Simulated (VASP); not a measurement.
# TiB2 (P6mm) in VASP: a series of runs

TiB2 is run at these levels: PBE; tasks: single point.

All numbers are computed with VASP 6.6.1; they aren't measurements. Logs are shortened: lines on timing, memory, paths and dates and some standing lists are left out, and cuts for length are marked.

## Step 1: The cell of the first run

The structure is hexagonal, space group P6mm (No. 183). The conventional cell has a = 3.032 Å, b = 3.032 Å, c = 9.420 Å, α = 90.00°, β = 90.00°, γ = 120.00°. Within 3.3 Å of Ti (site symmetry 6mm) lie 12 B at 2.22 to 2.38 Å and 8 Ti at 2.97 to 3.22 Å. Within 3.3 Å of Ti (site symmetry 6mm) lie 12 B at 2.38 Å and 8 Ti at 2.97 to 3.22 Å. Ti (site symmetry 6mm) has 12 B at 2.38 Å and 8 Ti at 3.03 to 3.22 Å within 3.3 Å. B (site symmetry 3m) has 3 B at 1.75 Å and 6 Ti at 2.22 to 2.38 Å within 2.4 Å. Within 2.4 Å of B (site symmetry 3m) lie 3 B at 1.75 Å and 6 Ti at 2.38 Å. B (site symmetry 3m) has 3 B at 1.75 Å and 6 Ti at 2.38 Å within 2.4 Å.

## Step 2: Single point, PBE

Input file INCAR:

```
SYSTEM = TiB2
PREC = Accurate
ENCUT = 520
EDIFF = 1E-6
ISMEAR = 0
SIGMA = 0.15
LREAL = .False.
LASPH = .True.
NELM = 60
ALGO = Fast
ISIF = 2
LWAVE = .False.
LCHARG = .False.
GGA = PE
NBANDS = 37
```

Input file KPOINTS:

```
regular mesh
0
Gamma
  15 15 4
  0 0 0
```

Input file POSCAR:

```
TiB2
1.0
   -1.5160209380     -2.6258252899      0.0000000000
    1.5160209380     -2.6258252899      0.0000000000
    0.0000000000      0.0000000000      9.4202647790
Ti B
3 6
Direct
    0.0000000000      0.0000000000      0.9409765455
    0.0000000000      0.0000000000      0.2566175241
    0.0000000000      0.0000000000      0.5987970348
    0.6666666667      0.6666666667      0.0855277687
    0.6666666667      0.6666666667      0.4277072794
    0.6666666667      0.6666666667      0.7698867902
    0.3333333333      0.3333333333      0.0855277687
    0.3333333333      0.3333333333      0.4277072794
    0.3333333333      0.3333333333      0.7698867902
```

Potentials or basis: VASP PAW PBE potentials, release 64 (Ti_sv, B).

On the command line:

```bash
> cat potpaw_PBE.64/Ti_sv/POTCAR potpaw_PBE.64/B/POTCAR > POTCAR
> mpirun -np 1 vasp_std > vasp.out
```

OUTCAR:

```text
SYSTEM = TiB2
   PREC = Accurate
   ENCUT = 520
   EDIFF = 1E-6
   ISMEAR = 0
   LREAL = .False.
   LASPH = .True.
   NELM = 60
   ISIF = 2
   GGA = PE

 ion  position               nearest neighbor table
   1  0.000  0.000  0.941-   4 2.22   7 2.22   4 2.22   4 2.22   7 2.22   7 2.22   6 2.38   9 2.38
                             6 2.38   9 2.38   6 2.38   9 2.38
   2  0.000  0.000  0.257-   5 2.38   8 2.38   5 2.38   5 2.38   8 2.38   8 2.38   7 2.38   4 2.38
                             7 2.38   4 2.38   7 2.38   4 2.38
   3  0.000  0.000  0.599-   5 2.38   6 2.38   8 2.38   9 2.38   5 2.38   6 2.38   5 2.38   6 2.38
                             8 2.38   9 2.38   8 2.38   9 2.38
   4  0.667  0.667  0.086-   7 1.75   7 1.75   7 1.75   1 2.22   1 2.22   1 2.22   2 2.38   2 2.38
                             2 2.38
   5  0.667  0.667  0.428-   8 1.75   8 1.75   8 1.75   2 2.38   2 2.38   2 2.38   3 2.38   3 2.38
                             3 2.38
   6  0.667  0.667  0.770-   9 1.75   9 1.75   9 1.75   1 2.38   1 2.38   1 2.38   3 2.38   3 2.38
                             3 2.38
   7  0.333  0.333  0.086-   4 1.75   4 1.75   4 1.75   1 2.22   1 2.22   1 2.22   2 2.38   2 2.38
                             2 2.38
   8  0.333  0.333  0.428-   5 1.75   5 1.75   5 1.75   2 2.38   2 2.38   2 2.38   3 2.38   3 2.38
                             3 2.38
   9  0.333  0.333  0.770-   6 1.75   6 1.75   6 1.75   1 2.38   1 2.38   1 2.38   3 2.38   3 2.38
                             3 2.38

  LATTYP: Found a hexagonal cell.
 ALAT       =     3.0320418760
 C/A-ratio  =     3.1069045760

  Lattice vectors:

 A1 = (  -1.5160209380,   2.6258252899,   0.0000000000)
 A2 = (  -1.5160209380,  -2.6258252899,   0.0000000000)
 A3 = (   0.0000000000,   0.0000000000,   9.4202647790)

Analysis of symmetry for initial positions (statically):
=====================================================================
 Subroutine PRICEL returns:
 Original cell was already a primitive cell.

 Routine SETGRP: Setting up the symmetry group for a
 hexagonal supercell.

 Subroutine GETGRP returns: Found 12 space group operations
 (whereof 12 operations were pure point group operations)
 out of a pool of 24 trial point group operations.

The static configuration has the point symmetry C_6v.

Analysis of symmetry for dynamics (positions and initial velocities):
=====================================================================
 Subroutine PRICEL returns:
 Original cell was already a primitive cell.

 Routine SETGRP: Setting up the symmetry group for a
 hexagonal supercell.

 Subroutine GETGRP returns: Found 12 space group operations
 (whereof 12 operations were pure point group operations)
 out of a pool of 24 trial point group operations.

The dynamic configuration has the point symmetry C_6v.

 Subroutine INISYM returns: Found 12 space group operations
 (whereof 12 operations are pure point group operations),
 and found     1 'primitive' translations

----------------------------------------------------------------------------------------

                                     Primitive cell

  volume of cell :      75.0005

  direct lattice vectors                    reciprocal lattice vectors
    -1.516020938 -2.625825290  0.000000000    -0.329810748 -0.190416324  0.000000000
     1.516020938 -2.625825290  0.000000000     0.329810748 -0.190416324  0.000000000
     0.000000000  0.000000000  9.420264779     0.000000000  0.000000000  0.106154129

  length of vectors
     3.032041876  3.032041876  9.420264779     0.380832649  0.380832649  0.106154129

  position of ions in fractional coordinates (direct lattice)
     0.000000000  0.000000000  0.940976545
     0.000000000  0.000000000  0.256617524
     0.000000000  0.000000000  0.598797035
     0.666666667  0.666666667  0.085527769
     0.666666667  0.666666667  0.427707279
     0.666666667  0.666666667  0.769886790
     0.333333333  0.333333333  0.085527769
     0.333333333  0.333333333  0.427707279
     0.333333333  0.333333333  0.769886790

  ion indices of the primitive-cell ions
   primitive index   ion index
                 1           1
                 2           2
                 3           3
                 4           4
                 5           5
                 6           6
                 7           7
                 8           8
                 9           9

----------------------------------------------------------------------------------------

 KPOINTS: regular mesh

Automatic generation of k-mesh.
 Grid dimensions read from file:
 generate k-points for:   15   15    4

 Generating k-lattice:

  Cartesian coordinates                     Fractional coordinates (reciprocal lattice)
    -0.021987383 -0.012694422  0.000000000     0.066666667  0.000000000  0.000000000
     0.021987383 -0.012694422  0.000000000     0.000000000  0.066666667  0.000000000
     0.000000000  0.000000000  0.026538532     0.000000000  0.000000000  0.250000000

  Length of vectors
     0.025388843  0.025388843  0.026538532

  Shift w.r.t. Gamma in fractional coordinates (k-lattice)
     0.000000000  0.000000000  0.000000000

 Subroutine IBZKPT returns following result:
 ===========================================

 Found     81 irreducible k-points:

 Following reciprocal coordinates:
            Coordinates               Weight
  0.000000  0.000000  0.000000      1.000000
  0.066667  0.000000  0.000000      6.000000
  0.133333 -0.000000  0.000000      6.000000
  0.200000 -0.000000  0.000000      6.000000
  0.266667 -0.000000  0.000000      6.000000
  0.333333  0.000000  0.000000      6.000000
[... 16 lines left out ...]
 -0.466667  0.200000  0.000000     12.000000
 -0.400000  0.200000  0.000000      6.000000
 [... further k-points ...]
   k-points           NKPTS =     81   k-points in BZ     NKDIM =     81   number of bands    NBANDS=     37
   number of dos      NEDOS =    301   number of ions     NIONS =      9
   total plane-waves  NPLWV =  40320
   dimension x,y,z NGX =    24 NGY =   24 NGZ =   70
   dimension x,y,z NGXF=    48 NGYF=   48 NGZF=  140
   ions per type =               3   6
   NGX,Y,Z   is equivalent  to a cutoff of  13.16, 13.16, 12.35 a.u.
   NGXF,Y,Z  is equivalent  to a cutoff of  26.32, 26.32, 24.71 a.u.
 SYSTEM =  TiB2
   PREC   = accura    normal or accurate (medium, high low for compatibility)
   ISTART =      0    job   : 0-new  1-cont  2-samecut
   ICHARG =      2    charge: 1-file 2-atom 10-const
   ISPIN  =      1    spin polarized calculation?
   LNONCOLLINEAR =      F non collinear calculations
   LSORBIT =      F    spin-orbit coupling
   LASPH  =      T    aspherical Exc in radial PAW
   ENCUT  =  520.0 eV  38.22 Ry    6.18 a.u.   5.64  5.64 17.52*2*pi/ulx,y,z
   NELM   =     60;   NELMIN=  2; NELMDL= -5     # of ELM steps
   EDIFF  = 0.1E-05   stopping-criterion for ELM
   LREAL  =      F    real-space projection
   EDIFFG = 0.1E-04   stopping-criterion for IOM
   NSW    =      0    number of steps for IOM
   IBRION =     -1    ionic relax: 0-MD 1-quasi-New 2-CG
   NFREE  =      0    steps in history (QN), initial steepest desc. (CG)
   ISIF   =      2    stress and relaxation
   ISYM   =      2    0-nonsym 1-usesym 2-fastsym
   POTIM  = 0.5000    time-step for ionic-motion
   TEBEG  =    0.0;   TEEND  =   0.0 temperature during run
   PSTRESS=    0.0 pullay stress
   NELECT =      54.0000    total number of electrons
   NUPDOWN=      -1.0000    fix difference up-down
   EMIN   =  10.00;   EMAX   =-10.00  energy-range for DOS
   EFERMI =   0.00;   METHOD = LEGACY
   ISMEAR =     0;   SIGMA  =   0.15  broadening in eV -4-tet -1-fermi 0-gaus
   EFERMI_NEDOS =   21; number of points for ismear=-14 and -15
   IALGO  =     68    algorithm
   IMIX   =      4    mixing-type and parameters
     AMIX     =   0.40;   BMIX     =  1.00
     AMIX_MAG =   1.60;   BMIX_MAG =  1.00
  volume/ion in A,a.u.               =       8.33        56.24
  Fermi-wavevector in a.u.,A,eV,Ry     =   1.467297  2.772789 29.292807  2.152961
  Thomas-Fermi vector in A             =   2.582932
   LORBIT       =      0    0 simple, 1 ext, 2 COOP (PROOUT), +10 PAW based schemes
   GGA     = PE    functional components
   LHFCALC =     F    Hartree Fock is set to
   AEXX    =    0.0000 exact exchange contribution
   IVDW    =     0    specifies the selected vdW correction
   LEPSILON=     F    determine dielectric tensor
   LRPA    =     F    only Hartree local field effects (RPA)
 non-spin polarized calculation
 RMM-DIIS sequential band-by-band and
 Gauss-broadening in eV      SIGMA  =   0.15
  energy-cutoff  :      520.00
  volume of cell :       75.00
 maximum number of plane-waves:      2050
   NGX = 11   NGY = 11   NGZ = 35

 number of electron      54.0000002 magnetization

 Free energy of the ion-electron system (eV)
  ---------------------------------------------------
  ext. energy  EPLUGINS =         0.00000000
  ---------------------------------------------------
  free energy    TOTEN  =       -72.87487237 eV

  energy without entropy =      -72.86258008  energy(sigma->0) =      -72.86872623

 E-fermi :  10.2712     XC(G=0): -12.8944

 val. band max:       10.2100087232   @ k =   0.0667   0.0000   0.5000
 cond. band min:      10.2734255065   @ k =   0.0667   0.0000   0.0000
 fundamental gap:      0.0634167834
 Fermi energy:        10.2711929396

 k-point     1 :       0.0000    0.0000    0.0000
  band No.  band energies     occupation
      1     -46.6897      2.00000
      2     -46.5387      2.00000
      3     -46.4124      2.00000
      4     -23.1747      2.00000
      5     -23.0633      2.00000
      6     -22.8266      2.00000
[... 29 lines left out ...]
     36      16.1577      0.00000
     37      16.3066      0.00000
[... 918 lines left out ...]
     36      14.2200      0.00000
     37      15.4450      0.00000

 [... further k-points ...]

------------------------ aborting loop because EDIFF is reached ----------------------------------------

  FORCE on cell =-STRESS in cart. coord.  units (eV):
  Direction    XX          YY          ZZ          XY          YZ          ZX
  --------------------------------------------------------------------------------------
  -------------------------------------------------------------------------------------
  Total        2.1682641      2.1682641      6.7642217     -0.0000000      0.0000000      0.0000000
  in kB       46.3189423     46.3189423    144.4988143     -0.0000000      0.0000000      0.0000000
  external PRESSURE =      79.0455663 kB  Pullay stress =       0.0000000 kB

 VOLUME and BASIS-vectors are now :
 -----------------------------------------------------------------------------
  energy-cutoff  :      520.00
  volume of cell :       75.00
      direct lattice vectors                 reciprocal lattice vectors
    -1.516020938 -2.625825290  0.000000000    -0.329810748 -0.190416324  0.000000000
     1.516020938 -2.625825290  0.000000000     0.329810748 -0.190416324  0.000000000
     0.000000000  0.000000000  9.420264779     0.000000000  0.000000000  0.106154129

 POSITION                                       TOTAL-FORCE (eV/Angst)
 -----------------------------------------------------------------------------------
      0.00000      0.00000      8.86425        -0.000000     -0.000000     -3.222110
      0.00000      0.00000      2.41741         0.000000      0.000000      0.582287
      0.00000      0.00000      5.64083        -0.000000     -0.000000      0.023122
      0.00000     -3.50110      0.80569        -0.000000      0.000000      1.548270
      0.00000     -3.50110      4.02912         0.000000     -0.000000     -0.014373
      0.00000     -3.50110      7.25254         0.000000     -0.000000     -0.225547
      0.00000     -1.75055      0.80569         0.000000     -0.000000      1.548270
      0.00000     -1.75055      4.02912         0.000000      0.000000     -0.014373
      0.00000     -1.75055      7.25254         0.000000     -0.000000     -0.225547
 -----------------------------------------------------------------------------------
    total drift:                               -0.000000     -0.000000      0.001636

  FREE ENERGIE OF THE ION-ELECTRON SYSTEM (eV)
  ---------------------------------------------------
  free  energy   TOTEN  =       -72.8748723692 eV

  energy  without entropy=      -72.8625800818  energy(sigma->0) =      -72.86872623
```

It took 12 min on 1 thread of Oxide Virtual Turin-like, shared host; peak memory 0.28 GiB.

Results:

| Property | Result |
| --- | --- |
| Free energy | -72.8749 eV |
| Pressure | 7.9 GPa |
| Largest force | 3.222 eV/Å |
| Band gap on the k mesh | zero (bands 27 and 28 overlap by 0.28 eV) |

Forces on the atoms (eV/Å):
```
Ti   0.000  0.000 -3.222
Ti   0.000  0.000  0.582
Ti   0.000  0.000  0.023
B    0.000  0.000  1.548
B    0.000  0.000 -0.014
B    0.000  0.000 -0.226
B    0.000  0.000  1.548
B    0.000  0.000 -0.014
B    0.000  0.000 -0.226
```

Stress tensor (GPa, compression positive):
```
 4.63  0.00  0.00
 0.00  4.63  0.00
 0.00  0.00 14.45
```

Caveat: the stress differs along the axes, from 5 to 14 GPa; forces of over 1 eV/Å act on the atoms, so gaps and moduli don't describe the material at rest.

## Step 3: Single point, PBE

This run uses another cell than the first one, of 9.26 Å³/atom.

Input file INCAR:

```
PREC = Accurate ; ENCUT = 520
EDIFF = 1E-6 ; ISMEAR = 0
SIGMA = 0.15 ; LREAL = False
LASPH = True ; NELM = 100
ALGO = Fast ; ISIF = 2
LWAVE = False ; LCHARG = True
GGA = PE ; LELF = True
LVHAR = True ; NBANDS = 37
```

Input file KPOINTS:

```
regular mesh
0
Gamma
  15 15 4
```

Input file POSCAR:

```
TiB2
1.0
   -1.5160209380     -2.6258252899      0.0000000000
    1.5160209380     -2.6258252899      0.0000000000
    0.0000000000      0.0000000000     10.4702647790
Ti B
3 6
Direct
    0.0000000000      0.0000000000      0.8466116566
    0.0000000000      0.0000000000      0.2308828931
    0.0000000000      0.0000000000      0.5387472749
    0.6666666667      0.6666666667      0.0769507022
    0.6666666667      0.6666666667      0.3848150840
    0.6666666667      0.6666666667      0.6926794657
    0.3333333333      0.3333333333      0.0769507022
    0.3333333333      0.3333333333      0.3848150840
    0.3333333333      0.3333333333      0.6926794657
```

Potentials or basis: VASP PAW PBE potentials, release 64 (Ti_sv, B).

On the command line:

```bash
> cat potpaw_PBE.64/Ti_sv/POTCAR potpaw_PBE.64/B/POTCAR > POTCAR
> mpirun -np 1 vasp_std > vasp.out
```

Wall time 17 min (1 thread of Oxide Virtual Turin-like, shared host); peak memory 0.3 GiB.

It converged, with:

```yaml
Free_energy: -71.7353 eV
Pressure: -6.7 GPa
Largest_force: 1.749 eV/Å
Band_gap_on_the_k_mesh: zero (bands 27 and 28 overlap by 0.55 eV)
```

Forces on the atoms (eV/Å):
```
Ti   0.000  0.000  1.749
Ti   0.000  0.000 -0.734
Ti   0.000  0.000  0.001
B    0.000  0.000 -0.872
B    0.000  0.000  0.013
B    0.000  0.000  0.352
B    0.000  0.000 -0.872
B    0.000  0.000  0.013
B    0.000  0.000  0.352
```

Stress tensor (GPa, compression positive):
```
 -1.92   0.00   0.00
  0.00  -1.92   0.00
  0.00   0.00 -16.14
```

Levels at points of the mesh, in eV from the Fermi level:
```tsv
k point	band 24	band 25	band 26	band 27	band 28	band 29	band 30	band 31
(0.00, 0.00, 0.00)	-0.61	-0.61	0.11	0.11	0.19	0.73	0.73	1.06
(0.00, 0.00, 0.50)	-0.40	-0.40	-0.10	0.06	0.06	0.72	0.72	0.91
```

Caveat: the stress differs along the axes, from -16 to -2 GPa; forces of over 1 eV/Å act on the atoms, so gaps and moduli don't describe the material at rest.

## Step 4: Single point, PBE

This run uses another cell than the first one, of 9.88 Å³/atom.

Input file INCAR:

```
PREC = Accurate
ENCUT = 520
EDIFF = 1E-6
ISMEAR = 0
SIGMA = 0.15
LREAL = False
LASPH = True
NELM = 80
ALGO = Fast
ISIF = 2
LWAVE = False
LCHARG = True
GGA = PE
LELF = True
LVHAR = True
NBANDS = 37
```

KPOINTS is that of step 3.

Input file POSCAR:

```
TiB2
1.0
   -1.5160209380     -2.6258252899      0.0000000000
    1.5160209380     -2.6258252899      0.0000000000
    0.0000000000      0.0000000000     11.1702647790
Ti B
3 6
Direct
    0.0000000000      0.0000000000      0.7935575732
    0.0000000000      0.0000000000      0.2164142992
    0.0000000000      0.0000000000      0.5049859362
    0.6666666667      0.6666666667      0.0721284807
    0.6666666667      0.6666666667      0.3607001177
    0.6666666667      0.6666666667      0.6492717547
    0.3333333333      0.3333333333      0.0721284807
    0.3333333333      0.3333333333      0.3607001177
    0.3333333333      0.3333333333      0.6492717547
```

On the command line:

```bash
> cat potpaw_PBE.64/Ti_sv/POTCAR potpaw_PBE.64/B/POTCAR > POTCAR
> mpirun -np 1 vasp_std > vasp.out
```

Wall time 21 min (1 thread of Oxide Virtual Turin-like, shared host); peak memory 0.32 GiB.

The run converged. Its results:

* Free energy: -70.3012 eV
* Pressure: -5.6 GPa
* Largest force: 1.011 eV/Å
* Band gap on the k mesh: zero (bands 27 and 28 overlap by 0.57 eV)

Forces in eV/Å, atoms in the order of the input:
```
Ti   0.000  0.000  0.762
Ti   0.000  0.000 -1.011
Ti   0.000  0.000  0.021
B    0.000  0.000 -0.301
B    0.000  0.000  0.025
B    0.000  0.000  0.390
B    0.000  0.000 -0.301
B    0.000  0.000  0.025
B    0.000  0.000  0.390
```

Stress tensor (GPa, compression positive):
```
 -1.69   0.00   0.00
  0.00  -1.69   0.00
  0.00   0.00 -13.56
```

Levels at points of the mesh, in eV from the Fermi level:
| k point | band 24 | band 25 | band 26 | band 27 | band 28 | band 29 | band 30 | band 31 |
| --- | --- | --- | --- | --- | --- | --- | --- | --- |
| (0.00, 0.00, 0.00) | -0.29 | -0.29 | 0.13 | 0.17 | 0.17 | 0.92 | 0.92 | 1.03 |
| (0.00, 0.00, 0.50) | -0.25 | -0.25 | -0.07 | 0.16 | 0.16 | 0.95 | 0.95 | 0.96 |

Caveat: the stress differs along the axes, from -14 to -2 GPa; forces of over 1 eV/Å act on the atoms, so gaps and moduli don't describe the material at rest.

## Step 5: Summary

```csv
cell,gap on the mesh (eV),pressure (GPa),largest force (eV/Å)
"a = 3.032, b = 3.032, c = 9.420 Å, angles 90.0, 90.0, 60.0°, 9 atoms",none,7.9,3.22
"a = 3.032, b = 3.032, c = 10.470 Å, angles 90.0, 90.0, 60.0°, 9 atoms",none,-6.7,1.75
"a = 3.032, b = 3.032, c = 11.170 Å, angles 90.0, 90.0, 60.0°, 9 atoms",none,-5.6,1.01
```

Alike in all rows: task single point; level PBE; potentials or basis VASP PAW PBE potentials, release 64 (Ti_sv, B); no spin polarisation; k mesh 15 × 15 × 4; cutoff (eV) 520; smearing gaussian 0.15 eV.

Caveats: forces of over 1 eV/Å act on the atoms, so gaps and moduli don't describe the material at rest; the stress differs along the axes, from 5 to 14 GPa (at least some runs); the stress differs along the axes, from -16 to -2 GPa (at least some runs); the stress differs along the axes, from -14 to -2 GPa (at least some runs).

Absolute energies hang on the potentials; compare differences alone.

The gap in the log of VASP goes by the Fermi energy; the results here count the filled bands.